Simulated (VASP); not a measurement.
Pd, 3 atoms in the cell. The cell holds a slab with vacuum, 3 atoms: a = 2.790 Å, b = 2.790 Å, c = 20.555 Å, α = 90.00°, β = 90.00°, γ = 120.00°. 

- Program: VASP 6.6.1
- Task: single point
- Functional: PBE
- Potentials or basis: VASP PAW PBE potentials, release 64 (Pd)
- Cutoff: 400 eV
- k mesh: 17 × 17 × 1
- Occupations: fermi-dirac, width 0.08 eV
- Spin: no spin polarisation
- Dipole correction: yes
- Electric field (eV/Å): -0.3 eV/Å
- Further INCAR settings: ALGO = Normal; EDIFF = 1e-06; NBANDS = 22; NELMDL = -8; EFIELD = -0.3

Potentials or basis: VASP PAW PBE potentials, release 64 (Pd).

Run with:

```sh
$ cat potpaw_PBE.64/Pd/POTCAR > POTCAR
$ mpirun -np 1 vasp_std > vasp.out
```

Hardware: 1 thread of Intel Xeon 8481C, on a shared host.

Q: Estimate the wall time of this run.

A: Run time: 82 s on 1 thread of Intel Xeon 8481C, with other jobs on the host, peak memory 0.22 GiB. Counts: scf iterations 31, k points 33.
